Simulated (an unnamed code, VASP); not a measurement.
## Two plane-wave programs on SnO2

File INCAR:

```
SYSTEM = SnO2
ALGO = Normal ; EDIFF = 1E-6
ENCUT = 520 ; GGA = PS
ISIF = 2 ; ISMEAR = 0
LASPH = .True. ; LCHARG = .False.
LREAL = .False. ; LWAVE = .False.
NBANDS = 35 ; NELM = 100
PREC = Accurate ; SIGMA = 0.02
```

KPOINTS

```
k-points
0
Gamma
  6 6 8
  0 0 0
```

File POSCAR:

```
SnO2
1.0
    4.7175841909      0.0000000000      0.0000000000
    0.0000000000      4.7175841909      0.0000000000
    0.0000000000      0.0000000000      3.3087677173
Sn O
2 4
Direct
    0.5000000000      0.5000000000      0.5000000000
    0.0000000000      0.0000000000      0.0000000000
    0.1927864422      0.8072135578      0.5000000000
    0.8072135578      0.1927864422      0.5000000000
    0.3072135578      0.3072135578      0.0000000000
    0.6927864422      0.6927864422      0.0000000000
```

Input for the unnamed code:

```yaml
crystal:
  lattice:
    - [4.7175841909, 0.0, 0.0]
    - [0.0, 4.7175841909, 0.0]
    - [0.0, 0.0, 3.3087677173]
  atoms:
    - { symbol: Sn, position: [0.5, 0.5, 0.5] }
    - { symbol: Sn, position: [0.0, 0.0, 0.0] }
    - { symbol: O, position: [0.1927864422, 0.8072135578, 0.5] }
    - { symbol: O, position: [0.8072135578, 0.1927864422, 0.5] }
    - { symbol: O, position: [0.3072135578, 0.3072135578, 0.0] }
    - { symbol: O, position: [0.6927864422, 0.6927864422, 0.0] }
basis:
  ecutwfc: 420
kpoints:
  mp_grid: { grid: [6, 6, 8] }
  band_path: { path: [VBM, CBM], npoints: 2 }
hamiltonian:
  xc: pbesol
scf:
  occupations: { method: gaussian, width: 0.02 }
output:
  forces: true
  stress: true
  eigenvalues: true
checkpoint:
  read: start.run
  write: ck
  compress: false
  write_wavefunctions: false
  write_every: 100000
```

Alike in both runs: task single point; functional PBEsol; k mesh 6 × 6 × 8; occupations gaussian, width 0.02 eV; no spin polarisation.

|  | VASP | unnamed code |
| --- | --- | --- |
| version | VASP 6.6.1 | unnamed code |
| potentials or method | VASP PAW PBE potentials, release 64 (Sn_d, O) | scalar-relativistic, plane waves, PAW |
| plane-wave cutoff (eV) | 520 | 420 |
| valence electrons in the cell | 52 | 52 |

|  | VASP | unnamed code | unnamed code less VASP |
| --- | --- | --- | --- |
| gap on the k mesh at the Fermi level (eV) | 0.71 | 0.71 | +0.005 |
| least direct gap on the mesh (eV) | 0.71 | 0.71 | +0.005 |
| pressure (GPa) | -2.1 | -2.8 | -0.62 |
| traceless stress, the component that is largest in VASP (GPa) | -5.33 | -5.50 | -0.162 |

VASP's potentials were made for PBE, not for PBEsol. The functional is the same, so the differences come from potentials, cutoffs and numerics.

How long it took:

|  | unnamed code | VASP |
| --- | --- | --- |
| wall time | 17 s | not given |
| run on | 1 thread | 1 core |
| processor | Arm Neoverse N1 | Intel Xeon 6975P-C (Granite Rapids) |
| launch command | `dft run input.yaml --threads 1 --pin off --max-ram 2560MiB --backend cpu --events-out ev --progress --plain --runs-dir out` | `mpirun -np 1 vasp_std > vasp.out` |

Each run was timed once on a shared host, so it is rough. A time includes anything else that the run computed. The unnamed code was a development build. These times show the scale of the cost.
